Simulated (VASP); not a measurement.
Wanted: the native input for a VASP 6.6.1 run.

* Task: single point
* Functional: r2SCAN
* Potentials or basis: VASP PAW PBE potentials, release 64 (Ge_d, Se)
* Cutoff: 450 eV
* k mesh: 6 × 8 × 1
* Occupations: gaussian, width 0.01 eV
* Spin: no spin polarisation
* Dipole correction: yes
* Further INCAR settings: ALGO = Normal; EDIFF = 1e-06; NBANDS = 28

The system is GeSe, a slab with vacuum.

```
Ge Se
1.0
     4.91608    0.00000    0.00000
     0.00000    3.91735    0.00000
     0.00000    0.00000   28.58980
Ge Se
2 2
Cartesian
  0.6254 0.0000 10.7978
  3.0834 1.9587 8.2022
  2.3242 1.9587 10.6081
  -0.1338 0.0000 8.3919
```

This cell differs from its parent crystal: strain +4.0%.

One way to write it, as run:

POSCAR

```
GeSe
1.0
    4.9160757729      0.0000000000      0.0000000000
    0.0000000000      3.9173478976      0.0000000000
    0.0000000000      0.0000000000     28.5898018004
Ge Se
2 2
Direct
    0.1272164791      0.0000000000      0.3776795476
    0.6272164791      0.5000000000      0.2868930903
    0.4727835209      0.5000000000      0.3710438024
   -0.0272164791      0.0000000000      0.2935288355
```

INCAR.step1

```
  PREC = Accurate
  ENCUT = 450
  ISMEAR = 0
  SIGMA = 0.01
  LREAL = F
  LASPH = T
  NELM = 120
  LDIPOL = T
  IDIPOL = 3
  DIPOL = 0.5 0.5 0.332
  NBANDS = 28
  GGA = PE
  ALGO = Normal
  EDIFF = 1E-5
  LWAVE = T
  LCHARG = F
  GGA_COMPAT = F
  NELMDL = -8
```

INCAR.step2

```
  PREC = Accurate
  ENCUT = 450
  EDIFF = 1E-6
  ISMEAR = 0
  SIGMA = 0.01
  LREAL = F
  LASPH = T
  NELM = 120
  ALGO = Normal
  ISIF = 2
  LWAVE = F
  LCHARG = T
  LDIPOL = T
  IDIPOL = 3
  DIPOL = 0.5 0.5 0.332
  METAGGA = R2SCAN
  LMIXTAU = T
  LELF = T
  LVHAR = T
  LVACPOTAV = T
  NBANDS = 28
  ISTART = 1
  GGA_COMPAT = F
```

KPOINTS

```
regular mesh
0
Gamma
  6 8 1
```

Potentials or basis: VASP PAW PBE potentials, release 64 (Ge_d, Se).

Command:

```bash
$ cat potpaw_PBE.64/Ge_d/POTCAR potpaw_PBE.64/Se/POTCAR > POTCAR
$ cp INCAR.step1 INCAR
$ mpirun -np 1 vasp_std > vasp.out
$ cp INCAR.step2 INCAR
$ mpirun -np 1 vasp_std > vasp.out
```

Results of the run:

* Largest force: 0.017 eV/Å
* Band gap on the k mesh: 1.89 eV (least direct gap 2.12 eV)
* Ionisation potential of the upper face: 5.31 eV

Caveat: the cell differs from its parent crystal (strain +4.0%); the PAW data sets were made with another functional, which shifts forces and pressure a little.

It took 28 min on 1 thread of Oxide Virtual Turin-like Processor, on a shared host, peak memory 0.63 GiB.
